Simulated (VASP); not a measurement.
# Zr3PdSe4 (P6/mmm) in VASP: single point with PBE

Aim: the single point of Zr3PdSe4 with PBE.

Everything below comes from runs of VASP 6.6.1. Logs are shortened: lines on timing, memory, paths and dates and some standing lists are left out, and cuts for length are marked.

### 1 The cell of the first run

Symmetry: P6/mmm, No. 191, hexagonal system. Conventional cell: a = 6.502 Å, b = 6.502 Å, c = 7.354 Å, α = 90.00°, β = 90.00°, γ = 120.00°. Zr (site symmetry mmm) has 4 Se at 2.67 Å and 4 Zr at 3.25 Å within 3.5 Å. Within 5.4 Å of Pd (site symmetry 6/mmm) lie 12 Se at 4.15 Å and 12 Zr at 4.91 Å. Se (site symmetry 3m) has 3 Zr at 2.67 Å and 1 Se at 3.54 Å within 3.6 Å.

The cell was generated, and may not be a known phase.

### 2 Single point, PBE

INCAR reads:

```
SYSTEM = Zr3PdSe4
  PREC = Accurate
  ENCUT = 500
  EDIFF = 1E-6
  ISMEAR = 0
  SIGMA = 0.15
  LREAL = .False.
  LASPH = .True.
  NELM = 120
  ALGO = Normal
  ISIF = 2
  LWAVE = .False.
  LCHARG = .False.
  GGA = PE
  NBANDS = 45
  GGA_COMPAT = .False.
```

KPOINTS reads:

```
regular mesh
0
Gamma
  3 3 2
  0 0 0
```

POSCAR reads:

```
Zr3PdSe4
1.0
    6.5016232404      0.0000000000      0.0000000000
   -3.2508116202      5.6305708920      0.0000000000
    0.0000000000      0.0000000000      7.3541116717
Zr Pd Se
3 1 4
Direct
    0.5000000000      0.0000000000      0.5000000000
    0.0000000000      0.5000000000      0.5000000000
    0.5000000000      0.5000000000      0.5000000000
    0.0000000000      0.0000000000      0.0000000000
    0.3333333333      0.6666666667      0.2409460589
    0.6666666667      0.3333333333      0.2409460589
    0.6666666667      0.3333333333      0.7590539411
    0.3333333333      0.6666666667      0.7590539411
```

Potentials or basis: VASP PAW PBE potentials, release 64 (Zr_sv, Pd, Se).

Started as:

```
cat potpaw_PBE.64/Zr_sv/POTCAR potpaw_PBE.64/Pd/POTCAR potpaw_PBE.64/Se/POTCAR > POTCAR
mpirun -np 1 vasp_std > vasp.out
```

OUTCAR:

```text
SYSTEM = Zr3PdSe4
   PREC = Accurate
   ENCUT = 500
   EDIFF = 1E-6
   ISMEAR = 0
   LREAL = .False.
   LASPH = .True.
   NELM = 120
   ISIF = 2
   GGA = PE

 ion  position               nearest neighbor table
   1  0.500  0.000  0.500-   5 2.67   6 2.67   7 2.67   8 2.67   2 3.25   3 3.25   3 3.25   2 3.25

   2  0.000  0.500  0.500-   5 2.67   6 2.67   7 2.67   8 2.67   1 3.25   1 3.25   3 3.25   3 3.25

   3  0.500  0.500  0.500-   5 2.67   6 2.67   7 2.67   8 2.67   1 3.25   1 3.25   2 3.25   2 3.25

   4  0.000  0.000  0.000-
   5  0.333  0.667  0.241-   1 2.67   2 2.67   3 2.67
   6  0.667  0.333  0.241-   1 2.67   2 2.67   3 2.67
   7  0.667  0.333  0.759-   1 2.67   2 2.67   3 2.67
   8  0.333  0.667  0.759-   1 2.67   2 2.67   3 2.67

  LATTYP: Found a hexagonal cell.
 ALAT       =     6.5016232404
 C/A-ratio  =     1.1311193220

  Lattice vectors:

 A1 = (   6.5016232404,   0.0000000000,   0.0000000000)
 A2 = (  -3.2508116202,   5.6305708920,   0.0000000000)
 A3 = (   0.0000000000,   0.0000000000,   7.3541116717)

Analysis of symmetry for initial positions (statically):
=====================================================================
 Subroutine PRICEL returns:
 Original cell was already a primitive cell.

 Routine SETGRP: Setting up the symmetry group for a
 hexagonal supercell.

 Subroutine GETGRP returns: Found 24 space group operations
 (whereof 24 operations were pure point group operations)
 out of a pool of 24 trial point group operations.

The static configuration has the point symmetry D_6h.

Analysis of symmetry for dynamics (positions and initial velocities):
=====================================================================
 Subroutine PRICEL returns:
 Original cell was already a primitive cell.

 Routine SETGRP: Setting up the symmetry group for a
 hexagonal supercell.

 Subroutine GETGRP returns: Found 24 space group operations
 (whereof 24 operations were pure point group operations)
 out of a pool of 24 trial point group operations.

The dynamic configuration has the point symmetry D_6h.

 Subroutine INISYM returns: Found 24 space group operations
 (whereof 24 operations are pure point group operations),
 and found     1 'primitive' translations

----------------------------------------------------------------------------------------

                                     Primitive cell

  volume of cell :     269.2182

  direct lattice vectors                    reciprocal lattice vectors
     6.501623240  0.000000000  0.000000000     0.153807744  0.088800942  0.000000000
    -3.250811620  5.630570892  0.000000000     0.000000000  0.177601884  0.000000000
     0.000000000  0.000000000  7.354111672     0.000000000  0.000000000  0.135978354

  length of vectors
     6.501623240  6.501623240  7.354111672     0.177601884  0.177601884  0.135978354

  position of ions in fractional coordinates (direct lattice)
     0.500000000  0.000000000  0.500000000
     1.000000000  0.500000000  0.500000000
     0.500000000  0.500000000  0.500000000
     0.000000000  0.000000000  0.000000000
     0.333333333  0.666666667  0.240946059
     0.666666667  0.333333333  0.240946059
     0.666666667  0.333333333  0.759053941
     0.333333333  0.666666667  0.759053941

  ion indices of the primitive-cell ions
   primitive index   ion index
                 1           1
                 2           2
                 3           3
                 4           4
                 5           5
                 6           6
                 7           7
                 8           8

----------------------------------------------------------------------------------------

 KPOINTS: regular mesh

Automatic generation of k-mesh.
 Grid dimensions read from file:
 generate k-points for:    3    3    2

 Generating k-lattice:

  Cartesian coordinates                     Fractional coordinates (reciprocal lattice)
     0.051269248  0.029600314  0.000000000     0.333333333 -0.000000000  0.000000000
     0.000000000  0.059200628  0.000000000     0.000000000  0.333333333  0.000000000
     0.000000000  0.000000000  0.067989177     0.000000000  0.000000000  0.500000000

  Length of vectors
     0.059200628  0.059200628  0.067989177

  Shift w.r.t. Gamma in fractional coordinates (k-lattice)
     0.000000000  0.000000000  0.000000000

 Subroutine IBZKPT returns following result:
 ===========================================

 Found      6 irreducible k-points:

 Following reciprocal coordinates:
            Coordinates               Weight
  0.000000  0.000000  0.000000      1.000000
  0.333333 -0.000000  0.000000      6.000000
  0.333333  0.333333  0.000000      2.000000
  0.000000  0.000000  0.500000      1.000000
  0.333333 -0.000000  0.500000      6.000000
  0.333333  0.333333  0.500000      2.000000
   k-points           NKPTS =      6   k-points in BZ     NKDIM =      6   number of bands    NBANDS=     45
   number of dos      NEDOS =    301   number of ions     NIONS =      8
   total plane-waves  NPLWV = 124416
   dimension x,y,z NGX =    48 NGY =   48 NGZ =   54
   dimension x,y,z NGXF=    96 NGYF=   96 NGZF=  108
   ions per type =               3   1   4
   NGX,Y,Z   is equivalent  to a cutoff of  12.27, 12.27, 12.21 a.u.
   NGXF,Y,Z  is equivalent  to a cutoff of  24.55, 24.55, 24.41 a.u.
 SYSTEM =  Zr3PdSe4
   PREC   = accura    normal or accurate (medium, high low for compatibility)
   ISTART =      0    job   : 0-new  1-cont  2-samecut
   ICHARG =      2    charge: 1-file 2-atom 10-const
   ISPIN  =      1    spin polarized calculation?
   LNONCOLLINEAR =      F non collinear calculations
   LSORBIT =      F    spin-orbit coupling
   LASPH  =      T    aspherical Exc in radial PAW
   ENCUT  =  500.0 eV  36.75 Ry    6.06 a.u.  11.85 11.85 13.41*2*pi/ulx,y,z
   NELM   =    120;   NELMIN=  2; NELMDL= -5     # of ELM steps
   EDIFF  = 0.1E-05   stopping-criterion for ELM
   LREAL  =      F    real-space projection
   EDIFFG = 0.1E-04   stopping-criterion for IOM
   NSW    =      0    number of steps for IOM
   IBRION =     -1    ionic relax: 0-MD 1-quasi-New 2-CG
   NFREE  =      0    steps in history (QN), initial steepest desc. (CG)
   ISIF   =      2    stress and relaxation
   ISYM   =      2    0-nonsym 1-usesym 2-fastsym
   POTIM  = 0.5000    time-step for ionic-motion
   TEBEG  =    0.0;   TEEND  =   0.0 temperature during run
   PSTRESS=    0.0 pullay stress
   NELECT =      70.0000    total number of electrons
   NUPDOWN=      -1.0000    fix difference up-down
   EMIN   =  10.00;   EMAX   =-10.00  energy-range for DOS
   EFERMI =   0.00;   METHOD = LEGACY
   ISMEAR =     0;   SIGMA  =   0.15  broadening in eV -4-tet -1-fermi 0-gaus
   EFERMI_NEDOS =   21; number of points for ismear=-14 and -15
   IALGO  =     38    algorithm
   IMIX   =      4    mixing-type and parameters
     AMIX     =   0.40;   BMIX     =  1.00
     AMIX_MAG =   1.60;   BMIX_MAG =  1.00
  volume/ion in A,a.u.               =      33.65       227.10
  Fermi-wavevector in a.u.,A,eV,Ry     =   1.044895  1.974565 14.854919  1.091806
  Thomas-Fermi vector in A             =   2.179667
   LORBIT       =      0    0 simple, 1 ext, 2 COOP (PROOUT), +10 PAW based schemes
   GGA     = PE    functional components
   LHFCALC =     F    Hartree Fock is set to
   AEXX    =    0.0000 exact exchange contribution
   IVDW    =     0    specifies the selected vdW correction
   LEPSILON=     F    determine dielectric tensor
   LRPA    =     F    only Hartree local field effects (RPA)
 non-spin polarized calculation
 Gauss-broadening in eV      SIGMA  =   0.15
  energy-cutoff  :      500.00
  volume of cell :      269.22
 maximum number of plane-waves:      6870
 NGX is ok and might be reduce to    48

 number of electron      70.0000005 magnetization

 Free energy of the ion-electron system (eV)
  ---------------------------------------------------
  ext. energy  EPLUGINS =         0.00000000
  ---------------------------------------------------
  free energy    TOTEN  =       -47.11146792 eV

  energy without entropy =      -47.00421246  energy(sigma->0) =      -47.05784019

 E-fermi :   2.7218     XC(G=0):  -8.2539

 val. band max:        2.5051386419   @ k =   0.0000   0.0000   0.5000
 cond. band min:       2.7354458935   @ k =   0.3333   0.3333   0.0000
 fundamental gap:      0.2303072517
 Fermi energy:         2.7217699650

 k-point     1 :       0.0000    0.0000    0.0000
  band No.  band energies     occupation
      1     -46.5788      2.00000
      2     -46.5174      2.00000
      3     -46.5174      2.00000
      4     -24.9801      2.00000
      5     -24.7402      2.00000
      6     -24.7402      2.00000
[... 37 lines left out ...]
     44       6.0620      0.00000
     45       6.6474      0.00000

 k-point     2 :       0.3333   -0.0000    0.0000
  band No.  band energies     occupation
      1     -46.5659      2.00000
      2     -46.5305      2.00000
      3     -46.5174      2.00000
      4     -24.8723      2.00000
      5     -24.7087      2.00000
      6     -24.6733      2.00000
[... 37 lines left out ...]
     44       5.0125      0.00000
     45       5.2300      0.00000

 k-point     3 :       0.3333    0.3333    0.0000
  band No.  band energies     occupation
      1     -46.5482      2.00000
      2     -46.5482      2.00000
      3     -46.5174      2.00000
      4     -24.7259      2.00000
      5     -24.7259      2.00000
      6     -24.6790      2.00000
[... 37 lines left out ...]
     44       4.9971      0.00000
     45       4.9971      0.00000

 k-point     4 :       0.0000    0.0000    0.5000
  band No.  band energies     occupation
      1     -46.5788      2.00000
      2     -46.5174      2.00000
      3     -46.5174      2.00000
      4     -24.9801      2.00000
      5     -24.7402      2.00000
      6     -24.7402      2.00000
[... 37 lines left out ...]
     44       6.0221      0.00000
     45       6.0221      0.00000

 k-point     5 :       0.3333   -0.0000    0.5000
  band No.  band energies     occupation
      1     -46.5659      2.00000
      2     -46.5305      2.00000
      3     -46.5174      2.00000
      4     -24.8723      2.00000
      5     -24.7087      2.00000
      6     -24.6734      2.00000
[... 37 lines left out ...]
     44       5.2869      0.00000
     45       5.4770      0.00000

 k-point     6 :       0.3333    0.3333    0.5000
  band No.  band energies     occupation
      1     -46.5482      2.00000
      2     -46.5482      2.00000
      3     -46.5174      2.00000
      4     -24.7259      2.00000
      5     -24.7259      2.00000
      6     -24.6790      2.00000
[... 37 lines left out ...]
     44       5.3290      0.00000
     45       5.5753      0.00000

------------------------ aborting loop because EDIFF is reached ----------------------------------------

  FORCE on cell =-STRESS in cart. coord.  units (eV):
  Direction    XX          YY          ZZ          XY          YZ          ZX
  --------------------------------------------------------------------------------------
  -------------------------------------------------------------------------------------
  Total       -0.0125798     -0.0125798     -0.0139445      0.0000000      0.0000000      0.0000000
  in kB       -0.0748652     -0.0748652     -0.0829867      0.0000000      0.0000000      0.0000000
  external PRESSURE =      -0.0775724 kB  Pullay stress =       0.0000000 kB

 VOLUME and BASIS-vectors are now :
 -----------------------------------------------------------------------------
  energy-cutoff  :      500.00
  volume of cell :      269.22
      direct lattice vectors                 reciprocal lattice vectors
     6.501623240  0.000000000  0.000000000     0.153807744  0.088800942  0.000000000
    -3.250811620  5.630570892  0.000000000     0.000000000  0.177601884  0.000000000
     0.000000000  0.000000000  7.354111672     0.000000000  0.000000000  0.135978354

 POSITION                                       TOTAL-FORCE (eV/Angst)
 -----------------------------------------------------------------------------------
      3.25081      0.00000      3.67706         0.000000      0.000000      0.000000
     -1.62541      2.81529      3.67706         0.000000      0.000000      0.000000
      1.62541      2.81529      3.67706         0.000000      0.000000      0.000000
      0.00000      0.00000      0.00000         0.000000      0.000000      0.000000
     -0.00000      3.75371      1.77194         0.000000      0.000000     -0.009755
      3.25081      1.87686      1.77194         0.000000      0.000000     -0.009755
      3.25081      1.87686      5.58217        -0.000000     -0.000000      0.009755
     -0.00000      3.75371      5.58217         0.000000      0.000000      0.009755
 -----------------------------------------------------------------------------------
    total drift:                                0.000000      0.000000     -0.000000

  FREE ENERGIE OF THE ION-ELECTRON SYSTEM (eV)
  ---------------------------------------------------
  free  energy   TOTEN  =       -47.1114679174 eV

  energy  without entropy=      -47.0042124635  energy(sigma->0) =      -47.05784019
```

Wall time 2.8 min (1 thread of Intel Xeon 8481C, shared host); peak memory 0.37 GiB.

What came out:

| Quantity | Value |
| --- | --- |
| Free energy | -47.1115 eV |
| Pressure | 0.0 GPa |
| Largest force | 0.010 eV/Å |
| Band gap on the k mesh | zero (bands 35 and 36 overlap by 0.37 eV) |

Forces on the atoms (eV/Å):
```
Zr   0.000  0.000  0.000
Zr   0.000  0.000  0.000
Zr   0.000  0.000  0.000
Pd   0.000  0.000  0.000
Se   0.000  0.000 -0.010
Se   0.000  0.000 -0.010
Se   0.000  0.000  0.010
Se   0.000  0.000  0.010
```

Levels at points of the mesh, in eV from the Fermi level:
```tsv
k point	band 33	band 34	band 35	band 36	band 37	band 38
(0.00, 0.00, 0.00)	-0.30	-0.30	-0.24	-0.24	0.07	1.27
(0.00, 0.00, 0.50)	-0.22	-0.22	-0.22	-0.22	0.76	0.97
```

Caveat: the k points lie up to 0.43 Å⁻¹ apart.

The gap in the log of VASP goes by the Fermi energy; the results here count the filled bands.